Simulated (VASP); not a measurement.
**Hf8O15 (a cell with a defect): single point with PBE**

System: Hf8O15 (a cell with a defect).

```xyz
23
Lattice="-0.8929 5.2125 5.2776 4.2687 0.0000 5.2726 5.1616 5.2125 -0.0050" Properties=species:S:1:pos:R:3 pbc="T T T"
Hf    0.8645    2.3467    3.6660
Hf    5.0484    7.5477    9.0202
Hf    8.2404    4.9278    4.1735
Hf    3.2167    5.0402    4.0963
Hf    3.4821    2.8049    1.5299
Hf    7.7936    8.0018    6.9536
Hf    5.4958    5.4625    6.3902
Hf    0.2945    5.5063    6.4410
O     6.6304    3.8760    5.1298
O     3.5083    4.4294    6.0767
O     2.3923    1.2281    2.8012
O     6.6220    6.4606    8.0401
O     6.9287    6.8865    5.4355
O     1.8832    6.4981    5.4029
O     1.8386    3.9586    2.6015
O     6.1875    9.1419    7.6502
O     0.1452    1.8507    1.7717
O     4.3519    7.0109    6.9641
O     4.5292    4.5238    0.9619
O     4.1335    3.3065    3.5376
O     8.4747    8.5349    8.9059
O     4.9535    5.8843    4.2625
O     3.9827    5.8844    9.6634
```

| Quantity | Value |
| --- | --- |
| Program | VASP 6.6.1 |
| Task | single point |
| Functional | PBE |
| Potentials or basis | VASP PAW PBE potentials, release 64 (Hf_pv, O) |
| Cutoff | 520 eV |
| k mesh | 1 × 1 × 1 |
| Occupations | fermi-dirac, width 0.01 eV |
| Spin | no spin polarisation |
| Dipole correction | no |
| Charge | 2 |
| Further INCAR settings | ALGO = Normal; EDIFF = 1e-06; NBANDS = 102; NELECT = 168.0 |

| Quantity | Value |
| --- | --- |
| Largest force | 0.228 eV/Å |

Forces on the atoms (eV/Å):
```
Hf  -0.067 -0.173 -0.132
Hf  -0.049 -0.064 -0.025
Hf   0.089 -0.045  0.031
Hf   0.106  0.025 -0.025
Hf   0.062  0.013  0.056
Hf   0.048 -0.036  0.089
Hf  -0.008  0.112 -0.029
Hf  -0.073  0.121  0.011
O    0.057 -0.013 -0.021
O   -0.005 -0.043 -0.045
O   -0.087  0.017  0.020
O   -0.033 -0.006  0.020
O   -0.061  0.052  0.018
O   -0.066  0.022  0.023
O    0.038 -0.016 -0.001
O    0.078 -0.004 -0.031
O   -0.015  0.001  0.073
O   -0.012 -0.032  0.037
O    0.017 -0.028 -0.047
O    0.037  0.030 -0.044
O    0.016  0.027 -0.069
O   -0.044  0.016  0.050
O   -0.025  0.025  0.041
```

Levels at points of the mesh, in eV from the Fermi level:
```
           k point  band 80  band 81  band 82  band 83  band 84  band 85  band 86  band 87  band 88  band 89
(0.00, 0.00, 0.00)    -1.04    -0.80    -0.77    -0.45    -0.33     2.75     4.18     4.43     4.61     4.76
```

It took 38 s on 1 thread of Intel(R) Xeon(R) 6975P-C (Granite Rapids), on a shared host, peak memory 0.37 GiB.

Caveat: the k points lie up to 1.11 Å⁻¹ apart; the cell carries a net charge on a neutralising background, which shifts energy and pressure; the cell is charged against a uniform background, so pressure and absolute levels hang on convention; spin-orbit coupling is left out, which moves the levels of the heavy elements.
